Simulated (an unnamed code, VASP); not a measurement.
AlP: VASP beside the unnamed code

INCAR

```
SYSTEM = AlP
  PREC = Accurate
  ENCUT = 500
  EDIFF = 1E-6
  ISMEAR = 0
  SIGMA = 0.05
  LREAL = .False.
  LASPH = .True.
  NELM = 120
  ALGO = Normal
  ISIF = 2
  LWAVE = .False.
  LCHARG = .True.
  LELF = .True.
  LVHAR = .True.
  NBANDS = 11
  GGA_COMPAT = .False.
```

KPOINTS

```
Automatic mesh
0
Gamma
  10 10 10
  0 0 0
```

The input POSCAR:

```
AlP
1.0
    0.0000000000      2.6328668012      2.6328668012
    2.6328668012      0.0000000000      2.6328668012
    2.6328668012      2.6328668012      0.0000000000
Al P
1 1
Direct
    0.0000000000      0.0000000000      0.0000000000
    0.7500000000      0.7500000000      0.7500000000
```

Input for the unnamed code:

```yaml
crystal:
  lattice:
    - [0.0, 2.6328668012, 2.6328668012]
    - [2.6328668012, 0.0, 2.6328668012]
    - [2.6328668012, 2.6328668012, 0.0]
  atoms:
    - { symbol: Al, position: [0.0, 0.0, 0.0] }
    - { symbol: P, position: [0.75, 0.75, 0.75] }
basis:
  ecutwfc: 420
kpoints:
  mp_grid: { grid: [10, 10, 10] }
hamiltonian:
  xc: lda
  pseudopotentials: { kind: paw, paw: { folder: soft_1 } }
scf:
  occupations: { method: gaussian, width: 0.05 }
output:
  forces: true
  stress: true
  eigenvalues: true
  write_density: true
  write_potential: true
  elf: true
  volumetric_format: npy
```

Alike in both runs: task single point; functional LDA; k mesh 10 × 10 × 10; occupations gaussian, width 0.05 eV; no spin polarisation.

|  | VASP | unnamed code |
| --- | --- | --- |
| version | VASP 6.6.1 | unnamed code |
| potentials or method | VASP PAW LDA potentials, release 64 (Al, P), cutoff 500 eV | scalar-relativistic, plane waves, PAW |
| valence electrons in the cell | 8 | 8 |

|  | VASP | unnamed code | unnamed code less VASP |
| --- | --- | --- | --- |
| gap on the k mesh at the Fermi level (eV) | 1.21 | 1.22 | +0.006 |
| least direct gap on the mesh (eV) | 3.56 | 3.56 | 0.000 |
| pressure (GPa) | 10.4 | 10.3 | -0.10 |

The unnamed code warns that its potentials were made for another functional, while VASP's fit it. LDA's correlation is that of Perdew and Zunger in VASP and of Perdew and Wang (1992) in the unnamed code.

Cost of the runs:

- unnamed code: 2.2 s of wall time on 1 thread of an Arm Neoverse V2, started by `dft run input.yaml --threads 1 --pin off --max-ram 2048MiB --backend cpu --events-out ev --progress --plain --runs-dir out`.

Each run was timed once on a host shared with other jobs, which can slow it. A time includes anything else that the run computed. The unnamed code was a development build.
